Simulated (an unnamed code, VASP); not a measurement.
HgTe: VASP beside the unnamed code

Contents of INCAR:

```
SYSTEM = HgTe
  ALGO = Normal
  EDIFF = 1E-6
  ENCUT = 500
  GGA = PE
  GGA_COMPAT = .False.
  ISIF = 2
  ISMEAR = 0
  LASPH = .True.
  LCHARG = .False.
  LREAL = .False.
  LWAVE = .False.
  NBANDS = 16
  NELM = 120
  PREC = Accurate
  SIGMA = 0.15
```

File KPOINTS:

```
k-points
0
Gamma
  8 8 8
  0 0 0
```

Contents of POSCAR:

```
HgTe
1.0
    0.0000000000      3.0771170000      3.0771170000
    3.0771170000      0.0000000000      3.0771170000
    3.0771170000      3.0771170000      0.0000000000
Hg Te
1 1
Direct
    0.0000000000      0.0000000000      0.0000000000
    0.5000000000      0.5000000000      0.5000000000
```

Input for the unnamed code:

```yaml
crystal:
  lattice:
    - [0.0, 3.077117, 3.077117]
    - [3.077117, 0.0, 3.077117]
    - [3.077117, 3.077117, 0.0]
  atoms:
    - { symbol: Hg, position: [0.0, 0.0, 0.0] }
    - { symbol: Te, position: [0.5, 0.5, 0.5] }
basis:
  ecutwfc: 420
kpoints:
  mp_grid: { grid: [8, 8, 8] }
hamiltonian:
  xc: pbe
scf:
  occupations: { method: gaussian, width: 0.15 }
output:
  forces: true
  stress: true
  eigenvalues: true
```

Alike in both runs: task single point; functional PBE; k mesh 8 × 8 × 8; occupations gaussian, width 0.15 eV; no spin polarisation.

|  | VASP | unnamed code |
| --- | --- | --- |
| version | VASP 6.6.1 | unnamed code |
| potentials or method | VASP PAW PBE potentials, release 64 (Hg, Te) | scalar-relativistic, plane waves, PAW |
| plane-wave cutoff (eV) | 500 | 420 |
| valence electrons in the cell | 18 | 36 |

VASP gave:

| Property | Result |
| --- | --- |
| gap on the k mesh at the Fermi level (eV) | none |
| pressure (GPa) | -0.2 |

Problem. Which values does the unnamed code return?

Solution. gap on the k mesh at the Fermi level (eV): none; pressure (GPa): -0.3.

A gap of «none» marks a metal or a gap that the smearing closes. VASP's potentials hold 18 valence electrons a cell and the unnamed code's 36, so a difference there can come from the potentials and not from the codes.

Spin-orbit coupling is off throughout.

How long it took:

|  | VASP | unnamed code |
| --- | --- | --- |
| wall time | not given | 1.7 s |
| run on | 1 core | 1 thread |
| processor | Intel Xeon 8259CL | Arm Neoverse V2 |
| launch command | `mpirun -np 1 vasp_std > vasp.out` | `dft run input.yaml --threads 1 --pin off --max-ram 2560MiB --backend cpu --events-out ev --progress --plain --runs-dir out` |

Each run was timed once on a shared host, so it is rough. A run may also have computed things that aren't shown. The unnamed code was a development build. These times show the scale of the cost.
